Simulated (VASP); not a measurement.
Cu: single point with PBEsol-based global hybrid with 25 % exact exchange

Crystal: Cu.

```
CELL_PARAMETERS angstrom
2.55638 0.00000 0.00000
-1.27819 2.21389 0.00000
0.00000 0.00000 4.09565
ATOMIC_POSITIONS crystal
Cu 0.66667 0.33333 0.75000
Cu 0.33333 0.66667 0.25000
```

This isn't the form of Cu at room conditions, which is fcc.

```
Program                            : VASP 6.6.1
Task                               : single point
Functional                         : PBEsol-based global hybrid with 25 % exact exchange
Potentials or basis                : VASP PAW PBE potentials, release 64 (Cu)
Cutoff                             : 520 eV
k mesh                             : 6 × 6 × 4
Occupations                        : fermi-dirac, width 0.05 eV
Spin                               : no spin polarisation
Dipole correction                  : no
Grid for exact exchange (PRECFOCK) : Normal
Share of exact exchange            : 0.25
Further INCAR settings             : ALGO = Normal; EDIFF = 1e-07; NBANDS = 18
```

* Pressure: 0.3 GPa
* Band gap on the k mesh: zero (bands 11 and 12 overlap by 8.68 eV)

Levels at points of the mesh, in eV from the Fermi level:
```
           k point  band 9  band 10  band 11  band 12  band 13  band 14
(0.00, 0.00, 0.00)   -3.75    -2.76    -2.76    -0.57     5.88    23.44
(0.50, 0.00, 0.00)   -2.61    -2.57     0.68     2.76     9.93    10.52
(0.00, 0.00, 0.50)   -3.07    -3.07    -3.07    -3.07    15.42    15.42
(0.50, 0.00, 0.50)   -2.60    -2.60     1.61     1.61     6.72     6.72
```

It took 42 min on 1 thread of Intel(R) Xeon(R) Platinum 8259CL CPU @ 2.50GHz (Skylake/Cascade Lake), on a shared host, peak memory 0.15 GiB.

Caveat: the k points lie up to 0.47 Å⁻¹ apart, too coarse for converged energies and pressures of a metal; the PAW data sets were made with another functional, which shifts forces and pressure a little.
